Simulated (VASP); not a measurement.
# SnO2 in VASP: notebook, part 2 of 2

VASP 6.6.1. Earlier steps stand in the parts before.

### 4 Single point, PBE+D3(BJ) (layers slid over each other)

INCAR reads:

```
SYSTEM = SnO2
PREC = Accurate
ENCUT = 520
EDIFF = 1E-6
ISMEAR = 0
SIGMA = 0.05
LREAL = .FALSE.
LASPH = .TRUE.
NELM = 120
ALGO = Normal
ISIF = 2
LWAVE = .FALSE.
LCHARG = .FALSE.
LDIPOL = .TRUE.
IDIPOL = 3
DIPOL = 0.5 0.5 0.366
GGA = PE
IVDW = 12
NBANDS = 35
GGA_COMPAT = .FALSE.
NELMDL = -8
```

KPOINTS reads:

```
Automatic mesh
0
G
  9 9 1
  0 0 0
```

POSCAR reads:

```
SnO2
1.0
    3.0899080358      0.0000000000      0.0000000000
   -1.5449540179      2.6759388543      0.0000000000
    0.0000000000      0.0000000000     22.4214626176
Sn O
2 4
Direct
    0.0000000000      0.0000000000      0.2555750154
    1.1666666667      1.6666666667      0.4768242441
    0.3333333333      0.6666666667      0.3104494755
    0.3333333333      0.6666666667      0.2007005554
    0.8333333333      1.0000000000      0.5316987041
    0.8333333333      1.0000000000      0.4219497840
```

Potentials or basis: VASP PAW PBE potentials, release 64 (Sn_d, O).

Started as:

```bash
cat potpaw_PBE.64/Sn_d/POTCAR potpaw_PBE.64/O/POTCAR > POTCAR
mpirun -np 1 vasp_std > vasp.out
```

OUTCAR:

```text
SYSTEM = SnO2
   PREC = Accurate
   ENCUT = 520
   EDIFF = 1E-6
   ISMEAR = 0
   LREAL = .FALSE.
   LASPH = .TRUE.
   NELM = 120
   ISIF = 2
   GGA = PE
   IVDW = 12
   NELMDL = -8
 IVDW          = 12

 ion  position               nearest neighbor table
   1  0.000  0.000  0.256-   4 2.17   4 2.17   4 2.17   3 2.17   3 2.17   3 2.17
   2  0.167  0.667  0.477-   5 2.17   5 2.17   5 2.17   6 2.17   6 2.17   6 2.17
   3  0.333  0.667  0.310-   1 2.17   1 2.17   1 2.17
   4  0.333  0.667  0.201-   1 2.17   1 2.17   1 2.17
   5  0.833  0.000  0.532-   2 2.17   2 2.17   2 2.17
   6  0.833  0.000  0.422-   2 2.17   2 2.17   2 2.17

  LATTYP: Found a hexagonal cell.
 ALAT       =     3.0899080358
 C/A-ratio  =     7.2563527321

  Lattice vectors:

 A1 = (   3.0899080358,   0.0000000000,   0.0000000000)
 A2 = (  -1.5449540179,   2.6759388543,   0.0000000000)
 A3 = (   0.0000000000,   0.0000000000,  22.4214626176)

Analysis of symmetry for initial positions (statically):
=====================================================================
 Subroutine PRICEL returns:
 Original cell was already a primitive cell.

 Routine SETGRP: Setting up the symmetry group for a
 hexagonal supercell.

 Subroutine GETGRP returns: Found  2 space group operations
 (whereof  1 operations were pure point group operations)
 out of a pool of 24 trial point group operations.

The static configuration has the point symmetry C_1 .
 The point group associated with its full space group is S_2 .

Analysis of symmetry for dynamics (positions and initial velocities):
=====================================================================
 Subroutine PRICEL returns:
 Original cell was already a primitive cell.

 Routine SETGRP: Setting up the symmetry group for a
 hexagonal supercell.

 Subroutine GETGRP returns: Found  2 space group operations
 (whereof  1 operations were pure point group operations)
 out of a pool of 24 trial point group operations.

The dynamic configuration has the point symmetry C_1 .
 The point group associated with its full space group is S_2 .

 Subroutine INISYM returns: Found  2 space group operations
 (whereof  1 operations are pure point group operations),
 and found     1 'primitive' translations

----------------------------------------------------------------------------------------

                                     Primitive cell

  volume of cell :     185.3897

  direct lattice vectors                    reciprocal lattice vectors
     3.089908036  0.000000000  0.000000000     0.323634227  0.186850308  0.000000000
    -1.544954018  2.675938854  0.000000000     0.000000000  0.373700617  0.000000000
     0.000000000  0.000000000 22.421462618     0.000000000  0.000000000  0.044600123

  length of vectors
     3.089908036  3.089908036 22.421462618     0.373700617  0.373700617  0.044600123

  position of ions in fractional coordinates (direct lattice)
     0.000000000  0.000000000  0.255575015
     0.166666667  0.666666667  0.476824244
     0.333333333  0.666666667  0.310449476
     0.333333333  0.666666667  0.200700555
     0.833333333  0.000000000  0.531698704
     0.833333333  0.000000000  0.421949784

  ion indices of the primitive-cell ions
   primitive index   ion index
                 1           1
                 2           2
                 3           3
                 4           4
                 5           5
[... 56 lines left out ...]
   number of dos      NEDOS =    301   number of ions     NIONS =      6
   total plane-waves  NPLWV =  96768
   dimension x,y,z NGX =    24 NGY =   24 NGZ =  168
   dimension x,y,z NGXF=    48 NGYF=   48 NGZF=  336
   ions per type =               2   4
   NGX,Y,Z   is equivalent  to a cutoff of  12.91, 12.91, 12.46 a.u.
   NGXF,Y,Z  is equivalent  to a cutoff of  25.83, 25.83, 24.91 a.u.
 SYSTEM =  SnO2
   PREC   = accura    normal or accurate (medium, high low for compatibility)
   ISTART =      0    job   : 0-new  1-cont  2-samecut
   ICHARG =      2    charge: 1-file 2-atom 10-const
   ISPIN  =      1    spin polarized calculation?
   LNONCOLLINEAR =      F non collinear calculations
   LSORBIT =      F    spin-orbit coupling
   LASPH  =      T    aspherical Exc in radial PAW
   ENCUT  =  520.0 eV  38.22 Ry    6.18 a.u.   5.75  5.75 41.69*2*pi/ulx,y,z
   NELM   =    120;   NELMIN=  2; NELMDL= -8     # of ELM steps
   EDIFF  = 0.1E-05   stopping-criterion for ELM
   LREAL  =      F    real-space projection
   EDIFFG = 0.1E-04   stopping-criterion for IOM
   NSW    =      0    number of steps for IOM
   IBRION =     -1    ionic relax: 0-MD 1-quasi-New 2-CG
   NFREE  =      0    steps in history (QN), initial steepest desc. (CG)
   ISIF   =      2    stress and relaxation
   ISYM   =      2    0-nonsym 1-usesym 2-fastsym
   POTIM  = 0.5000    time-step for ionic-motion
   TEBEG  =    0.0;   TEEND  =   0.0 temperature during run
   PSTRESS=    0.0 pullay stress
   NELECT =      52.0000    total number of electrons
   NUPDOWN=      -1.0000    fix difference up-down
   EMIN   =  10.00;   EMAX   =-10.00  energy-range for DOS
   EFERMI =   0.00;   METHOD = LEGACY
   ISMEAR =     0;   SIGMA  =   0.05  broadening in eV -4-tet -1-fermi 0-gaus
   EFERMI_NEDOS =   21; number of points for ismear=-14 and -15
   IALGO  =     38    algorithm
   IMIX   =      4    mixing-type and parameters
     AMIX     =   0.40;   BMIX     =  1.00
     AMIX_MAG =   1.60;   BMIX_MAG =  1.00
  volume/ion in A,a.u.               =      30.90       208.51
  Fermi-wavevector in a.u.,A,eV,Ry     =   1.071636  2.025099 15.624988  1.148404
  Thomas-Fermi vector in A             =   2.207382
   LORBIT       =      0    0 simple, 1 ext, 2 COOP (PROOUT), +10 PAW based schemes
   GGA     = PE    functional components
   LHFCALC =     F    Hartree Fock is set to
   AEXX    =    0.0000 exact exchange contribution
   IVDW    =    12    specifies the selected vdW correction
   LEPSILON=     F    determine dielectric tensor
   LRPA    =     F    only Hartree local field effects (RPA)
 non-spin polarized calculation
 Gauss-broadening in eV      SIGMA  =   0.05
  energy-cutoff  :      520.00
  volume of cell :      185.39
 maximum number of plane-waves:      5018
   NGX = 11   NGY = 11   NGZ = 83

 number of electron      52.0000006 magnetization

 dipolmoment           0.000000      0.000000     -0.000002 electrons x Angstroem

 Free energy of the ion-electron system (eV)
  ---------------------------------------------------
  ext. energy  EPLUGINS =         0.00000000
  ---------------------------------------------------
  free energy    TOTEN  =       -33.41688867 eV

  energy without entropy =      -33.41688861  energy(sigma->0) =      -33.41688864

 E-fermi :  -2.4622     XC(G=0):  -5.0008

 val. band max:       -2.6229383741   @ k =   0.4444   0.4444   0.0000
 cond. band min:      -2.3088018879   @ k =   0.0000   0.0000   0.0000
 fundamental gap:      0.3141364861
 Fermi energy:        -2.4621990836

 k-point     1 :       0.0000    0.0000    0.0000
  band No.  band energies     occupation
      1     -23.5320      2.00000
      2     -23.5320      2.00000
      3     -23.5319      2.00000
      4     -23.5319      2.00000
      5     -23.4682      2.00000
      6     -23.4680      2.00000
[... 901 lines left out ...]
     34       7.5147      0.00000
     35       8.6284      0.00000

 [... further k-points ...]

------------------------ aborting loop because EDIFF is reached ----------------------------------------

 vacuum level on the upper side and lower side of the slab       (xc-potential included)        -0.065        -0.074

 Edisp (eV)   -0.92640

 E8    (eV) :    -0.3776

  FORCE on cell =-STRESS in cart. coord.  units (eV):
  Direction    XX          YY          ZZ          XY          YZ          ZX
  --------------------------------------------------------------------------------------
  -------------------------------------------------------------------------------------
  Total       0.41303     0.45426     0.12420     0.12109     0.05252     0.14021
  in kB       3.56948     3.92585     1.07334     1.04652     0.45388     1.21172
  external pressure =        2.86 kB  Pullay stress =        0.00 kB

 VOLUME and BASIS-vectors are now :
 -----------------------------------------------------------------------------
  energy-cutoff  :      520.00
  volume of cell :      185.39
      direct lattice vectors                 reciprocal lattice vectors
     3.089908036  0.000000000  0.000000000     0.323634227  0.186850308  0.000000000
    -1.544954018  2.675938854  0.000000000     0.000000000  0.373700617  0.000000000
     0.000000000  0.000000000 22.421462618     0.000000000  0.000000000  0.044600123

 POSITION                                       TOTAL-FORCE (eV/Angst)
 -----------------------------------------------------------------------------------
      0.00000      0.00000      5.73037        -0.008612      0.001254      0.044030
     -0.51498      1.78396     10.69110         0.008612     -0.001254     -0.044030
     -0.00000      1.78396      6.96073        -0.059654     -0.036027     -0.028055
     -0.00000      1.78396      4.50000         0.006990      0.004250     -0.051366
      2.57492      0.00000     11.92146        -0.006990     -0.004250      0.051366
      2.57492      0.00000      9.46073         0.059654      0.036027      0.028055
 -----------------------------------------------------------------------------------
    total drift:                                0.000001     -0.000000     -0.000270

  FREE ENERGIE OF THE ION-ELECTRON SYSTEM (eV)
  ---------------------------------------------------
  free  energy   TOTEN  =       -34.3432849586 eV

  energy  without entropy=      -34.3432848998  energy(sigma->0) =      -34.34328493

 vacuum level on the upper side and lower side of the slab         5.699         5.699
```

Run time: 8.4 min. Hardware: 1 thread of Oxide Virtual Turin-like, shared host; peak memory 0.38 GiB.

Results:

| Quantity | Value |
| --- | --- |
| Free energy | -34.3433 eV |
| Largest force | 0.075 eV/Å |
| Band gap on the k mesh | 0.31 eV (least direct gap 0.87 eV) |
| Dispersion energy per atom | -0.154 eV |

Forces on the atoms (eV/Å):
```
Sn  -0.009  0.001  0.044
Sn   0.009 -0.001 -0.044
O   -0.060 -0.036 -0.028
O    0.007  0.004 -0.051
O   -0.007 -0.004  0.051
O    0.060  0.036  0.028
```

Caveat: the cell differs from its parent crystal (layers slid over each other); semilocal functionals underestimate gaps, and a narrow one can read as zero; spin-orbit coupling is left out, which moves the levels of the heavy elements.

### 5 The runs side by side

```csv
cell,gap on the mesh (eV),largest force (eV/Å)
"as given, atomic positions A",0.10,0.27
"as given, atomic positions B",0.33,0.07
"as given, atomic positions C",0.31,0.08
```

Alike in all rows: task single point; level PBE+D3(BJ); potentials or basis VASP PAW PBE potentials, release 64 (Sn_d, O); no spin polarisation; k mesh 9 × 9 × 1; cutoff (eV) 520; smearing gaussian 0.05 eV.

Caveats: semilocal functionals underestimate gaps, and a narrow one can read as zero; spin-orbit coupling is left out, which moves the levels of the heavy elements.

Total energies depend on the potentials used, so only differences within one code and one set of settings carry meaning.
